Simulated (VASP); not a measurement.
# ZnSn2N2 (Cmmm) in VASP: single point with PBE

Aim: the single point of ZnSn2N2 with PBE.

Program: VASP 6.6.1. These are calculated values, not measurements. Logs are shortened: lines on timing, memory, paths and dates and some standing lists are left out, and cuts for length are marked.

## Step 1: The cell of the first run

The structure is orthorhombic, space group Cmmm (No. 65). The conventional cell has a = 6.374 Å, b = 12.704 Å, c = 3.028 Å, α = 90.00°, β = 90.00°, γ = 90.00°. Zn (site symmetry mmm) has 2 N at 2.63 Å and 2 Sn at 2.74 Å and 2 Zn at 3.03 Å within 3.5 Å. Sn (site symmetry m2m) has 1 Zn at 2.74 Å and 4 Sn at 3.03 to 3.30 Å and 4 N at 3.65 to 3.80 Å within 3.8 Å. N (site symmetry 2mm) has 1 N at 1.11 Å within 1.5 Å.

The cell was generated, and may not be a known phase.

## Step 2: Single point, PBE

Contents of INCAR:

```
  ALGO = Normal
  EDIFF = 1E-7
  ENCUT = 520
  GGA = PE
  ISIF = 2
  ISMEAR = 0
  LASPH = True
  LCHARG = False
  LREAL = False
  LWAVE = False
  NBANDS = 33
  NELM = 100
  PREC = Accurate
  SIGMA = 0.1
```

Contents of KPOINTS:

```
k-points
0
Gamma
  6 6 10
```

Contents of POSCAR:

```
ZnSn2N2
1.0
    3.1868570240     -6.3519356238      0.0000000000
    3.1868570240      6.3519356238      0.0000000000
    0.0000000000      0.0000000000      3.0279182949
Zn Sn N
1 2 2
Direct
    0.5000000000      0.5000000000      0.0000000000
    0.7156511104      0.2843488896      0.0000000000
    0.2843488896      0.7156511104      0.0000000000
    0.9131256532      0.9131256532      0.0000000000
    0.0868743468      0.0868743468      0.0000000000
```

Potentials or basis: VASP PAW PBE potentials, release 64 (Zn, Sn_d, N).

The run is started by

```
$ cat potpaw_PBE.64/Zn/POTCAR potpaw_PBE.64/Sn_d/POTCAR potpaw_PBE.64/N/POTCAR > POTCAR
$ mpirun -np 1 vasp_std > vasp.out
```

OUTCAR:

```text
EDIFF = 1E-7
   ENCUT = 520
   GGA = PE
   ISIF = 2
   ISMEAR = 0
   LASPH = True
   LREAL = False
   NELM = 100
   PREC = Accurate

 ion  position               nearest neighbor table
   1  0.500  0.500  0.000-   2 2.74   3 2.74
   2  0.716  0.284  0.000-   1 2.74   3 3.30   3 3.30
   3  0.284  0.716  0.000-   1 2.74   2 3.30   2 3.30
   4  0.913  0.913  0.000-   5 1.11
   5  0.087  0.087  0.000-   4 1.11

  LATTYP: Found a base centered orthorhombic cell.
 ALAT       =     6.3737140480
 B/A-ratio  =     1.9931661747
 C/A-ratio  =     0.4750634045

  Lattice vectors:

 A1 = (   3.1868570240,  -6.3519356238,   0.0000000000)
 A2 = (   3.1868570240,   6.3519356238,   0.0000000000)
 A3 = (   0.0000000000,   0.0000000000,   3.0279182949)

Analysis of symmetry for initial positions (statically):
=====================================================================
 Subroutine PRICEL returns:
 Original cell was already a primitive cell.

 Routine SETGRP: Setting up the symmetry group for a
 base centered orthorhombic supercell.

 Subroutine GETGRP returns: Found  8 space group operations
 (whereof  8 operations were pure point group operations)
 out of a pool of  8 trial point group operations.

The static configuration has the point symmetry D_2h.

Analysis of symmetry for dynamics (positions and initial velocities):
=====================================================================
 Subroutine PRICEL returns:
 Original cell was already a primitive cell.

 Routine SETGRP: Setting up the symmetry group for a
 base centered orthorhombic supercell.

 Subroutine GETGRP returns: Found  8 space group operations
 (whereof  8 operations were pure point group operations)
 out of a pool of  8 trial point group operations.

The dynamic configuration has the point symmetry D_2h.

 Subroutine INISYM returns: Found  8 space group operations
 (whereof  8 operations are pure point group operations),
 and found     1 'primitive' translations

----------------------------------------------------------------------------------------

                                     Primitive cell

  volume of cell :     122.5865

  direct lattice vectors                    reciprocal lattice vectors
     3.186857024 -6.351935624  0.000000000     0.156894394 -0.078716163  0.000000000
     3.186857024  6.351935624  0.000000000     0.156894394  0.078716163  0.000000000
     0.000000000  0.000000000  3.027918295     0.000000000  0.000000000  0.330259902

  length of vectors
     7.106556400  7.106556400  3.027918295     0.175533715  0.175533715  0.330259902

  position of ions in fractional coordinates (direct lattice)
     0.500000000  0.500000000  0.000000000
     0.715651110  0.284348890  0.000000000
     0.284348890  0.715651110  0.000000000
     0.913125653  0.913125653  0.000000000
     0.086874347  0.086874347  0.000000000

  ion indices of the primitive-cell ions
   primitive index   ion index
                 1           1
                 2           2
                 3           3
                 4           4
                 5           5

----------------------------------------------------------------------------------------

 KPOINTS: k-points

Automatic generation of k-mesh.
 Grid dimensions read from file:
 generate k-points for:    6    6   10

 Generating k-lattice:

  Cartesian coordinates                     Fractional coordinates (reciprocal lattice)
     0.026149066 -0.013119361  0.000000000     0.166666667 -0.000000000  0.000000000
     0.026149066  0.013119361  0.000000000    -0.000000000  0.166666667  0.000000000
     0.000000000  0.000000000  0.033025990     0.000000000  0.000000000  0.100000000

  Length of vectors
     0.029255619  0.029255619  0.033025990

  Shift w.r.t. Gamma in fractional coordinates (k-lattice)
     0.000000000  0.000000000  0.000000000

 Subroutine IBZKPT returns following result:
 ===========================================

 Found     78 irreducible k-points:

 Following reciprocal coordinates:
            Coordinates               Weight
  0.000000  0.000000  0.000000      1.000000
  0.166667  0.000000  0.000000      4.000000
  0.333333  0.000000  0.000000      4.000000
  0.500000  0.000000  0.000000      2.000000
  0.166667  0.166667  0.000000      2.000000
  0.333333  0.166667  0.000000      4.000000
[... 16 lines left out ...]
  0.333333  0.333333  0.100000      4.000000
  0.500000  0.333333  0.100000      8.000000
 [... further k-points ...]
   k-points           NKPTS =     78   k-points in BZ     NKDIM =     78   number of bands    NBANDS=     33
   number of dos      NEDOS =    301   number of ions     NIONS =      5
   total plane-waves  NPLWV =  69984
   dimension x,y,z NGX =    54 NGY =   54 NGZ =   24
   dimension x,y,z NGXF=   108 NGYF=  108 NGZF=   48
   ions per type =               1   2   2
   NGX,Y,Z   is equivalent  to a cutoff of  12.63, 12.63, 13.18 a.u.
   NGXF,Y,Z  is equivalent  to a cutoff of  25.26, 25.26, 26.35 a.u.
 SYSTEM =  unknown system
   PREC   = accura    normal or accurate (medium, high low for compatibility)
   ISTART =      0    job   : 0-new  1-cont  2-samecut
   ICHARG =      2    charge: 1-file 2-atom 10-const
   ISPIN  =      1    spin polarized calculation?
   LNONCOLLINEAR =      F non collinear calculations
   LSORBIT =      F    spin-orbit coupling
   LASPH  =      T    aspherical Exc in radial PAW
   ENCUT  =  520.0 eV  38.22 Ry    6.18 a.u.  13.21 13.21  5.63*2*pi/ulx,y,z
   NELM   =    100;   NELMIN=  2; NELMDL= -5     # of ELM steps
   EDIFF  = 0.1E-06   stopping-criterion for ELM
   LREAL  =      F    real-space projection
   EDIFFG = 0.1E-05   stopping-criterion for IOM
   NSW    =      0    number of steps for IOM
   IBRION =     -1    ionic relax: 0-MD 1-quasi-New 2-CG
   NFREE  =      0    steps in history (QN), initial steepest desc. (CG)
   ISIF   =      2    stress and relaxation
   ISYM   =      2    0-nonsym 1-usesym 2-fastsym
   POTIM  = 0.5000    time-step for ionic-motion
   TEBEG  =    0.0;   TEEND  =   0.0 temperature during run
   PSTRESS=    0.0 pullay stress
   NELECT =      50.0000    total number of electrons
   NUPDOWN=      -1.0000    fix difference up-down
   EMIN   =  10.00;   EMAX   =-10.00  energy-range for DOS
   EFERMI =   0.00;   METHOD = LEGACY
   ISMEAR =     0;   SIGMA  =   0.10  broadening in eV -4-tet -1-fermi 0-gaus
   EFERMI_NEDOS =   21; number of points for ismear=-14 and -15
   IALGO  =     38    algorithm
   IMIX   =      4    mixing-type and parameters
     AMIX     =   0.40;   BMIX     =  1.00
     AMIX_MAG =   1.60;   BMIX_MAG =  1.00
  volume/ion in A,a.u.               =      24.52       165.45
  Fermi-wavevector in a.u.,A,eV,Ry     =   1.214089  2.294296 20.055156  1.474012
  Thomas-Fermi vector in A             =   2.349520
   LORBIT       =      0    0 simple, 1 ext, 2 COOP (PROOUT), +10 PAW based schemes
   GGA     = PE    functional components
   LHFCALC =     F    Hartree Fock is set to
   AEXX    =    0.0000 exact exchange contribution
   IVDW    =     0    specifies the selected vdW correction
   LEPSILON=     F    determine dielectric tensor
   LRPA    =     F    only Hartree local field effects (RPA)
 non-spin polarized calculation
 Gauss-broadening in eV      SIGMA  =   0.10
  energy-cutoff  :      520.00
  volume of cell :      122.59
 maximum number of plane-waves:      3336
 NGX is ok and might be reduce to    54

 number of electron      50.0000023 magnetization

 Free energy of the ion-electron system (eV)
  ---------------------------------------------------
  ext. energy  EPLUGINS =         0.00000000
  ---------------------------------------------------
  free energy    TOTEN  =       -23.97952928 eV

  energy without entropy =      -23.96956261  energy(sigma->0) =      -23.97454594

 E-fermi :   3.5410     XC(G=0):  -8.8499

 val. band max:        3.5338030842   @ k =   0.1667   0.1667   0.5000
 cond. band min:       3.5630065732   @ k =   0.1667   0.0000   0.3000
 fundamental gap:      0.0292034890
 Fermi energy:         3.5409888195

 k-point     1 :       0.0000    0.0000    0.0000
  band No.  band energies     occupation
      1     -21.0675      2.00000
      2     -17.9904      2.00000
      3     -17.9468      2.00000
      4     -17.7915      2.00000
      5     -17.7459      2.00000
      6     -17.7377      2.00000
[... 25 lines left out ...]
     32      10.4016      0.00000
     33      10.6144      0.00000

 k-point     2 :       0.1667    0.0000    0.0000
  band No.  band energies     occupation
      1     -21.0673      2.00000
      2     -17.9870      2.00000
      3     -17.9492      2.00000
      4     -17.7942      2.00000
      5     -17.7510      2.00000
      6     -17.7374      2.00000
[... 25 lines left out ...]
     32      10.7164      0.00000
     33      10.7883      0.00000

 k-point     3 :       0.3333    0.0000    0.0000
  band No.  band energies     occupation
      1     -21.0672      2.00000
      2     -17.9781      2.00000
      3     -17.9560      2.00000
      4     -17.7954      2.00000
      5     -17.7720      2.00000
      6     -17.7207      2.00000
[... 25 lines left out ...]
     32      10.4249      0.00000
     33      11.0027      0.00000

 k-point     4 :       0.5000    0.0000    0.0000
  band No.  band energies     occupation
      1     -21.0671      2.00000
      2     -17.9668      2.00000
      3     -17.9663      2.00000
      4     -17.7891      2.00000
      5     -17.7874      2.00000
      6     -17.7066      2.00000
[... 25 lines left out ...]
     32      10.1748      0.00000
     33      11.3219      0.00000

 k-point     5 :       0.1667    0.1667    0.0000
  band No.  band energies     occupation
      1     -21.0672      2.00000
      2     -17.9782      2.00000
      3     -17.9559      2.00000
      4     -17.7958      2.00000
      5     -17.7718      2.00000
      6     -17.7208      2.00000
[... 604 lines left out ...]
 k-point    22 :      -0.1667    0.1667    0.1000
  band No.  band energies     occupation
      1     -21.0512      2.00000
      2     -17.9572      2.00000
      3     -17.9119      2.00000
      4     -17.7880      2.00000
      5     -17.7445      2.00000
      6     -17.7365      2.00000
[... 25 lines left out ...]
     32       9.1716      0.00000
     33      10.8303      0.00000

 k-point    23 :       0.3333    0.3333    0.1000
  band No.  band energies     occupation
      1     -21.0509      2.00000
      2     -17.9440      2.00000
      3     -17.9215      2.00000
      4     -17.7917      2.00000
      5     -17.7712      2.00000
      6     -17.7190      2.00000
[... 25 lines left out ...]
     32       9.3352      0.00000
     33       9.9086      0.00000

 k-point    24 :       0.5000    0.3333    0.1000
  band No.  band energies     occupation
      1     -21.0510      2.00000
      2     -17.9535      2.00000
      3     -17.9148      2.00000
      4     -17.7896      2.00000
      5     -17.7500      2.00000
      6     -17.7358      2.00000
[... 25 lines left out ...]
     32       9.4410      0.00000
     33      10.2403      0.00000

 [... further k-points ...]
[... 5 lines left out ...]
  --------------------------------------------------------------------------------------
  -------------------------------------------------------------------------------------
  Total        1.6759597     -0.0412456     -0.0676897      0.0000000      0.0000000      0.0000000
  in kB       21.9043990     -0.5390705     -0.8846881      0.0000000      0.0000000      0.0000000
  external PRESSURE =       6.8268801 kB  Pullay stress =       0.0000000 kB

 VOLUME and BASIS-vectors are now :
 -----------------------------------------------------------------------------
  energy-cutoff  :      520.00
  volume of cell :      122.59
      direct lattice vectors                 reciprocal lattice vectors
     3.186857024 -6.351935624  0.000000000     0.156894394 -0.078716163  0.000000000
     3.186857024  6.351935624  0.000000000     0.156894394  0.078716163  0.000000000
     0.000000000  0.000000000  3.027918295     0.000000000  0.000000000  0.330259902

 POSITION                                       TOTAL-FORCE (eV/Angst)
 -----------------------------------------------------------------------------------
      3.18686      0.00000      0.00000         0.000000      0.000000      0.000000
      3.18686     -2.73960      0.00000         0.000000     -0.004468      0.000000
      3.18686      2.73960      0.00000         0.000000      0.004468     -0.000000
      5.82000      0.00000      0.00000        -1.617874      0.000000      0.000000
      0.55371      0.00000      0.00000         1.617874      0.000000     -0.000000
 -----------------------------------------------------------------------------------
    total drift:                                0.000000     -0.000000      0.000000

  FREE ENERGIE OF THE ION-ELECTRON SYSTEM (eV)
  ---------------------------------------------------
  free  energy   TOTEN  =       -23.9795292766 eV

  energy  without entropy=      -23.9695626127  energy(sigma->0) =      -23.97454594
```

It took 11 min on 1 thread of Intel Xeon 8259CL, shared host; peak memory 0.45 GiB.

Results:

```yaml
Free_energy: -23.9795 eV
Pressure: 0.7 GPa
Largest_force: 1.618 eV/Å
Band_gap_on_the_k_mesh: zero (bands 25 and 26 overlap by 1.42 eV)
```

Forces in eV/Å, atoms in the order of the input:
```
Zn   0.000  0.000  0.000
Sn   0.000 -0.004  0.000
Sn   0.000  0.004  0.000
N   -1.618  0.000  0.000
N    1.618  0.000  0.000
```

Caveat: the standard files for N, O and F lose accuracy on very short bonds; spin-orbit coupling is left out, which moves the levels of the heavy elements; forces of over 1 eV/Å act on the atoms, so gaps and moduli don't describe the material at rest.

The gap in the log of VASP goes by the Fermi energy; the results here count the filled bands.